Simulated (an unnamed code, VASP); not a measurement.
**One calculation of HC12, two programs**

INCAR

```
SYSTEM = HC12
PREC     = Accurate       ! precision mode
ENCUT    = 520            ! plane-wave cutoff, eV
EDIFF    = 1E-6           ! SCF threshold, eV
ISMEAR   = 0              ! smearing method
SIGMA    = 0.05           ! smearing width, eV
LREAL    = .FALSE.        ! projectors in reciprocal space
LASPH    = .TRUE.         ! aspherical terms in the spheres
NELM     = 150            ! most SCF steps
ALGO     = Normal         ! electronic algorithm
ISIF     = 2              ! what is computed and relaxed
LWAVE    = .FALSE.        ! write WAVECAR
LCHARG   = .FALSE.        ! write CHGCAR
ISPIN    = 2              ! spin polarisation
MAGMOM   = 0 0 0 0 0 0 0 0 0 0 0 0 1 ! initial moments
LORBIT   = 11             ! projections on sites
LDIPOL   = .TRUE.       
IDIPOL   = 3            
DIPOL    = 0.5 0.5 0.299
GGA      = PE             ! functional
IVDW     = 12             ! dispersion correction
NBANDS   = 40             ! bands
KPAR     = 4
```

The input KPOINTS:

```
Automatic mesh
0
G
  6 7 1
  0 0 0
```

Contents of POSCAR:

```
HC12
1.0
    4.9311586502      0.0000000000      0.0000000000
    0.0000000000      4.0098697767      0.0000000000
    0.0000000000      0.0000000000     21.6014232414
C H
12 1
Direct
    0.2500000000      0.3776970832      0.1851729840
    0.7500000000      0.3776970832      0.1851729840
    0.0000000000      0.4720802753      0.2130426460
    0.5000000000      0.4720802753      0.2130426460
    0.0000000000      0.6609562027      0.2688143161
    0.5000000000      0.6609562027      0.2688143161
    0.2500000000      0.7503681903      0.2962457608
    0.7500000000      0.7503681903      0.2962457608
    0.2500000000      0.9412921293      0.3552728042
    0.7500000000      0.9412921293      0.3552728042
    0.0000000000      0.0234303656      0.3796705036
    0.5000000000      0.0234303656      0.3796705036
    0.1666666667      0.1900970322      0.4954036186
```

Input for the unnamed code:

```yaml
crystal:
  lattice:
    - [4.9311586502, 0.0, 0.0]
    - [0.0, 4.0098697767, 0.0]
    - [0.0, 0.0, 21.6014232414]
  atoms:
    - { symbol: C, position: [0.25, 0.3776970832, 0.185172984] }
    - { symbol: C, position: [0.75, 0.3776970832, 0.185172984] }
    - { symbol: C, position: [0.0, 0.4720802753, 0.213042646] }
    - { symbol: C, position: [0.5, 0.4720802753, 0.213042646] }
    - { symbol: C, position: [0.0, 0.6609562027, 0.2688143161] }
    - { symbol: C, position: [0.5, 0.6609562027, 0.2688143161] }
    - { symbol: C, position: [0.25, 0.7503681903, 0.2962457608] }
    - { symbol: C, position: [0.75, 0.7503681903, 0.2962457608] }
    - { symbol: C, position: [0.25, 0.9412921293, 0.3552728042] }
    - { symbol: C, position: [0.75, 0.9412921293, 0.3552728042] }
    - { symbol: C, position: [0.0, 0.0234303656, 0.3796705036] }
    - { symbol: C, position: [0.5, 0.0234303656, 0.3796705036] }
    - { symbol: H, position: [0.1666666667, 0.1900970322, 0.4954036186], spin: 1.0 }
basis:
  ecutwfc: 420
kpoints:
  mp_grid: { grid: [6, 7, 1] }
hamiltonian:
  xc: pbe
  pseudopotentials: { kind: paw, paw: { folder: soft_1 } }
  dispersion: d3bj
scf:
  occupations: { method: gaussian, width: 0.05 }
output:
  forces: true
  eigenvalues: true
  populations: true
magnetization:
  spin_polarized: true
efield:
  axis: 3
  dipole_correction: true
  ramp_width: 0.04
```

Alike in both runs: task single point; functional PBE; dispersion D3(BJ); k mesh 6 × 7 × 1; occupations gaussian, width 0.05 eV; collinear spin.

|  | VASP | unnamed code |
| --- | --- | --- |
| version | VASP 6.6.1 | unnamed code |
| potentials or method | VASP PAW PBE potentials, release 64 (C, H) | scalar-relativistic, plane waves, PAW |
| plane-wave cutoff (eV) | 520 | 420 |
| valence electrons in the cell | 49 | 49 |

|  | VASP | unnamed code | unnamed code less VASP |
| --- | --- | --- | --- |
| rms of the force components (eV/Å) | 0.971 | 1.004 | +0.0331 |
| net moment per atom (μB) | 0.02 | 0.08 | +0.057 |
| size of the moment on the site where the two differ most (μB) | 0.34 | 0.75 | +0.402 |

Site moments also hang on the region over which each program counts them. Atom by atom the forces differ by 0.265 eV/Å (rms over components).

Cost of the runs:

|  | unnamed code | VASP |
| --- | --- | --- |
| wall time | 79 s | not given |
| run on | 2 threads | 4 cores (one MPI rank each) |
| processor | Arm Neoverse V2 | virtual AMD Turin |
| launch command | `dft run input.yaml --threads 2 --pin off --max-ram 6144MiB --backend cpu --events-out ev --progress --plain --runs-dir out` | `mpirun -np 4 vasp_std > vasp.out` |

Each time is that of a single run on a host shared with other jobs, which can slow it. A time includes anything else that the run computed. The unnamed code was a development build.
